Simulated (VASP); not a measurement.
## CaC2: single point with LDA

Crystal: CaC2.

```
Ca C
1.0
    -1.93430    1.93430    3.20211
     1.93430   -1.93430    3.20211
     1.93430    1.93430   -3.20211
Ca C
1 2
Direct
  0.00000 0.00000 0.00000
  0.58497 0.59789 0.98708
  0.38918 0.40211 0.98708
```

This cell differs from its parent crystal: all C atoms moved -0.050 Å, as atom 2 along Cartesian [0 1 0].

* Program: VASP 6.6.1
* Task: single point
* Functional: LDA
* Potentials or basis: VASP PAW LDA potentials, release 64 (Ca_sv, C)
* Cutoff: 520 eV
* k mesh: 10 × 10 × 10
* Occupations: gaussian, width 0.05 eV
* Spin: no spin polarisation

```
Pressure               : -4.0 GPa
Largest force          : 0.192 eV/Å
Band gap on the k mesh : 1.17 eV (least direct gap 2.23 eV)
```

Forces in eV/Å, atoms in the order of the input:
```
Ca   0.000 -0.123  0.000
C    0.000  0.061  0.182
C    0.000  0.061 -0.182
```

Stress tensor (GPa, compression positive):
```
-3.77  0.00  0.00
 0.00 -3.80  0.00
 0.00  0.00 -4.54
```

Levels at points of the mesh, in eV from the valence-band top:
| k point | band 7 | band 8 | band 9 | band 10 | band 11 | band 12 |
| --- | --- | --- | --- | --- | --- | --- |
| (0.00, 0.00, 0.00) | -2.06 | -0.98 | -0.98 | 3.12 | 3.13 | 4.22 |
| (0.50, 0.00, 0.00) | -2.33 | -1.84 | -0.83 | 4.82 | 5.84 | 5.99 |
| (0.00, 0.50, 0.00) | -2.33 | -1.83 | -0.83 | 4.81 | 5.79 | 6.08 |
| (0.50, 0.50, 0.00) | -2.73 | -1.59 | -1.06 | 1.17 | 5.70 | 6.40 |
| (0.50, 0.50, 0.50) | -1.61 | -1.60 | 0.00 | 3.10 | 5.75 | 6.22 |

Wall time 77 s on 1 thread of Intel(R) Xeon(R) Platinum 8259CL CPU @ 2.50GHz (Skylake/Cascade Lake) (shared host), peak memory 0.25 GiB.

Caveat: the cell differs from its parent crystal (all C atoms moved -0.050 Å, as atom 2 along Cartesian [0 1 0]); the cell stands under tension. A k mesh can miss the band edges.
